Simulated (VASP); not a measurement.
Input of a VASP 6.6.1 run:

The input INCAR:

```
SYSTEM = YN
ALGO = Normal
EDIFF = 1E-6
ENCUT = 600
GGA = PE
GGA_COMPAT = .False.
ISIF = 2
ISMEAR = -1
LASPH = .True.
LCHARG = .False.
LREAL = .False.
LWAVE = .False.
NBANDS = 15
NELM = 120
PREC = Accurate
SIGMA = 0.08
```

The input KPOINTS:

```
k-points
0
Gamma
  12 12 12
  0 0 0
```

File POSCAR:

```
YN
1.0
    0.0000000000      2.6910906138      2.6910906138
    2.6910906138      0.0000000000      2.6910906138
    2.6910906138      2.6910906138      0.0000000000
Y N
1 1
Direct
    0.0000000000      0.0000000000      0.0000000000
    0.2500000000      0.2500000000      0.2500000000
```

Potentials or basis: VASP PAW PBE potentials, release 64 (Y_sv, N).

Command:

```bash
$ cat potpaw_PBE.64/Y_sv/POTCAR potpaw_PBE.64/N/POTCAR > POTCAR
$ mpirun -np 1 vasp_std > vasp.out
```

**Question.** Predict the band gap on the k mesh.

**Answer.** 1.90 eV, indirect (least direct gap 2.18 eV).

**Question.** Estimate the pressure.

**Answer.** -6.0 GPa.

 A k mesh can miss the band edges.

Time and hardware: the PBE single point behind this (2 atoms in its input) needed 43 s (wall time) on one MPI rank of Intel Xeon Platinum 8488C (Sapphire Rapids). The host was shared with other jobs, which can slow a run.
